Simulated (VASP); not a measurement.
LiNbO3, 20 atoms in the cell. The structure is trigonal, space group R-3 (No. 148). Conventional cell: a = 5.146 Å, b = 5.146 Å, c = 29.219 Å, α = 90.00°, β = 90.00°, γ = 120.00°. Within 2.8 Å of Li (site symmetry 3) lie 6 O at 2.10 to 2.19 Å. Li (site symmetry 3) has 6 O at 2.10 to 2.19 Å within 2.8 Å. Within 2.5 Å of Nb (site symmetry 3) lie 6 O at 1.88 to 2.10 Å. Within 2.5 Å of Nb (site symmetry 3) lie 6 O at 1.88 to 2.46 Å. O (site symmetry 1) has 2 Nb at 1.88 to 2.46 Å and 2 Li at 2.10 to 2.19 Å within 2.5 Å. Within 2.7 Å of O (site symmetry 1) lie 2 Nb at 1.88 to 2.10 Å and 2 Li at 2.10 to 2.19 Å and 3 O at 2.58 to 2.70 Å.  This cell differs from its parent crystal: the distance across one plane changed.

```yaml
Program: VASP 6.6.1
Task: single point
Functional: LDA
Potentials_or_basis: VASP PAW LDA potentials, release 64 (Li_sv, Nb_sv, O)
Cutoff: 520 eV
k_mesh: 5 × 5 × 3
Occupations: gaussian, width 0.05 eV
Spin: no spin polarisation
Dipole_correction: no
Further_INCAR_settings: LREAL = Auto; ALGO = Normal; EDIFF = 1e-06; NBANDS = 84; ISYM = 0
```

Potentials or basis: VASP PAW LDA potentials, release 64 (Li_sv, Nb_sv, O).

The run is started by

```console
$ cat potpaw_LDA.64/Li_sv/POTCAR potpaw_LDA.64/Nb_sv/POTCAR potpaw_LDA.64/O/POTCAR > POTCAR
$ mpirun -np 1 vasp_std > vasp.out
```

Hardware: 1 thread of Intel(R) Xeon(R) Platinum 8488C (Sapphire Rapids), on a shared host.

**Question.** Estimate the wall time of this run.

**Answer.** Wall time 19 min on 1 thread of Intel(R) Xeon(R) Platinum 8488C (Sapphire Rapids), with other jobs on the host, peak memory 0.56 GiB. Counts: scf iterations 17, k points 38.
